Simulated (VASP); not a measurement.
A run of VASP 6.6.1 is set up as follows.

INCAR

```
SYSTEM = Mg3O2
PREC = Accurate ; ENCUT = 600
EDIFF = 1E-7 ; ISMEAR = 0
SIGMA = 0.2 ; LREAL = .False.
LASPH = .True. ; NELM = 120
ALGO = Normal ; ISIF = 3
LWAVE = .False. ; LCHARG = .False.
GGA = PE ; IBRION = 2
NSW = 36 ; EDIFFG = -0.08
GGA_COMPAT = .False. ; NELMIN = 4
```

KPOINTS

```
Automatic mesh
0
Gamma
  4 4 4
  0 0 0
```

File POSCAR:

```
Mg3O2
1.0
    3.9725742300      0.0000000000      0.0000000000
    0.0000000000      3.9725742300      0.0000000000
    0.0000000000      0.0000000000      4.2333179400
Mg O
3 2
Direct
    0.0000000000      0.5000000000      0.7133309000
    0.5000000000      0.0000000000      0.7133309000
    0.5000000000      0.5000000000      0.4212178600
    0.0000000000      0.5000000000      0.1973285400
    0.5000000000      0.0000000000      0.1973285400
```

Potentials or basis: VASP PAW PBE potentials, release 64 (Mg, O).

Run with:

```console
$ cat potpaw_PBE.64/Mg/POTCAR potpaw_PBE.64/O/POTCAR > POTCAR
$ mpirun -np 1 vasp_std > vasp.out
```

Question: What does it give for the relaxed volume?

Answer: 15.83 Å³/atom.

Question: Estimate the space group after relaxing (to 0.1 Å).

Answer: P4/mmm (No. 123).

Question: What does it give for the band gap on the k mesh?

Answer: Zero (bands 9 and 10 overlap by 0.27 eV).

Final structure:
```cif
data_structure
_symmetry_space_group_name_H-M 'P 1'
_symmetry_Int_Tables_number 1
_cell_length_a 4.5374
_cell_length_b 4.5374
_cell_length_c 3.8456
_cell_angle_alpha 90.000
_cell_angle_beta 90.000
_cell_angle_gamma 90.000
_cell_volume 79.17
loop_
_atom_site_label
_atom_site_type_symbol
_atom_site_fract_x
_atom_site_fract_y
_atom_site_fract_z
_atom_site_occupancy
Mg1 Mg 0.00000 0.50000 0.74876 1
Mg2 Mg 0.50000 0.00000 0.74876 1
Mg3 Mg 0.50000 0.50000 0.24797 1
O1 O 0.00000 0.50000 0.24853 1
O2 O 0.50000 0.00000 0.24853 1
```

Caveat: the k points lie up to 0.41 Å⁻¹ apart in the final cell; the volume moved by over 15 % at a fixed basis, so the end points are rough; semilocal functionals underestimate gaps, and a narrow one can read as zero.

The PBE cell relaxation behind this (5 atoms in its input) took 3.3 min (wall time) on one MPI rank of Intel Xeon (Emerald Rapids). The host was shared, so the time is rough.
